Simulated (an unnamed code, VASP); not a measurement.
Two plane-wave programs on B

INCAR

```
SYSTEM = B
PREC = Accurate
ENCUT = 500
EDIFF = 1E-6
ISMEAR = -1
SIGMA = 0.1
LREAL = .FALSE.
LASPH = .TRUE.
NELM = 120
ALGO = Normal
ISIF = 2
LWAVE = .FALSE.
LCHARG = .FALSE.
GGA = B5
ALDAX = 1.0
AGGAX = 1.0
AGGAC = 1.0
ALDAC = 0.0
NBANDS = 12
GGA_COMPAT = .FALSE.
```

The input KPOINTS:

```
regular mesh
0
G
  14 14 12
  0 0 0
```

Contents of POSCAR:

```
B
1.0
    2.9611097814      0.0000000000      0.0000000000
   -1.4805548907      2.5643962941      0.0000000000
    0.0000000000      0.0000000000      2.9745557323
B
3
Direct
    1.0000000000      1.0000000000      0.0000000000
    0.3333333333      0.6666666667      0.5000000000
    0.6666666667      0.3333333333      0.5000000000
```

Input for the unnamed code:

```yaml
crystal:
  lattice:
    - [2.9611097814, 0.0, 0.0]
    - [-1.4805548907, 2.5643962941, 0.0]
    - [0.0, 0.0, 2.9745557323]
  atoms:
    - { symbol: B, position: [1.0, 1.0, 0.0] }
    - { symbol: B, position: [0.3333333333, 0.6666666667, 0.5] }
    - { symbol: B, position: [0.6666666667, 0.3333333333, 0.5] }
hamiltonian:
  xc: blyp
  pseudopotentials:
    kind: paw
    paw:
      B: "pseudopotentials/B.paw"
basis:
  ecutwfc: 420
  fft_grid_basis: typed
kpoints:
  mp_grid: { grid: [14, 14, 12], shift: [0, 0, 0] }
magnetization:
  spin_polarized: false
scf:
  occupations: { method: fermi_dirac, width: 0.1 }
  lower_state_search: "off"
output:
  stress: true
  write_density: true
  write_potential: true
  elf: true
  volumetric_format: npy
```

Alike in both runs: task single point; functional BLYP; k mesh 14 × 14 × 12; occupations fermi-dirac, width 0.1 eV; no spin polarisation.

|  | VASP | unnamed code |
| --- | --- | --- |
| version | VASP 6.6.1 | unnamed code |
| potentials or method | VASP PAW PBE potentials, release 64 (B) | plane waves (420 eV) with PAW, scalar-relativistic |
| plane-wave cutoff (eV) | 500 | 420 |
| valence electrons in the cell | 9 | 9 |

|  | VASP | unnamed code | unnamed code less VASP |
| --- | --- | --- | --- |
| pressure (GPa) | -13.1 | -13.0 | +0.06 |
| traceless stress, the component that is largest in VASP (GPa) | 5.25 | 5.10 | -0.146 |

VASP's potentials were made for PBE, not for BLYP.
